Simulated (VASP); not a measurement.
Set up this calculation in VASP 6.6.1, as the native input.

* Task: single point
* Functional: LDA
* Potentials or basis: VASP PAW LDA potentials, release 64 (Hf_pv, H)
* Cutoff: 500 eV
* k mesh: 11 × 11 × 11
* Occupations: methfessel-paxton, width 0.1 eV
* Spin: no spin polarisation
* Dipole correction: no
* Further INCAR settings: ALGO = Normal; EDIFF = 1e-06; NBANDS = 14

The structure of HfH3 lies in POSCAR:

```
HfH3
1.0
   -1.5265120000      1.5265120000      3.0340320000
    1.5265120000     -1.5265120000      3.0340320000
    1.5265120000      1.5265120000     -3.0340320000
Hf H
1 3
Direct
    0.0000000000      0.0000000000      0.0000000000
    0.7500000000      0.2500000000      0.5000000000
    0.2500000000      0.7500000000      0.5000000000
    0.5000000000      0.5000000000      0.0000000000
```

The input as run:

INCAR

```
PREC = Accurate
ENCUT = 500
EDIFF = 1E-6
ISMEAR = 1
SIGMA = 0.1
LREAL = False
LASPH = True
NELM = 120
ALGO = Normal
ISIF = 2
LWAVE = False
LCHARG = False
NBANDS = 14
GGA_COMPAT = False
```

KPOINTS

```
Automatic mesh
0
Gamma
  11 11 11
```

Potentials or basis: VASP PAW LDA potentials, release 64 (Hf_pv, H).

Run with:

```sh
$ cat potpaw_LDA.64/Hf_pv/POTCAR potpaw_LDA.64/H/POTCAR > POTCAR
$ mpirun -np 1 vasp_std > vasp.out
```

Results of the run:

```json
{"Pressure": "-8.0 GPa", "Band gap on the k mesh": "zero (an odd number of electrons rules out a gap without spin polarisation)"}
```

Caveat: the cell stands under tension; spin-orbit coupling is left out, which moves the levels of the heavy elements; an odd number of electrons without spin polarisation forces a metal; a magnetic or distorted state may lie lower.

Run time: 35 s on 1 thread of Intel(R) Xeon(R) Processor (Emerald Rapids), with other jobs on the host, peak memory 0.17 GiB.
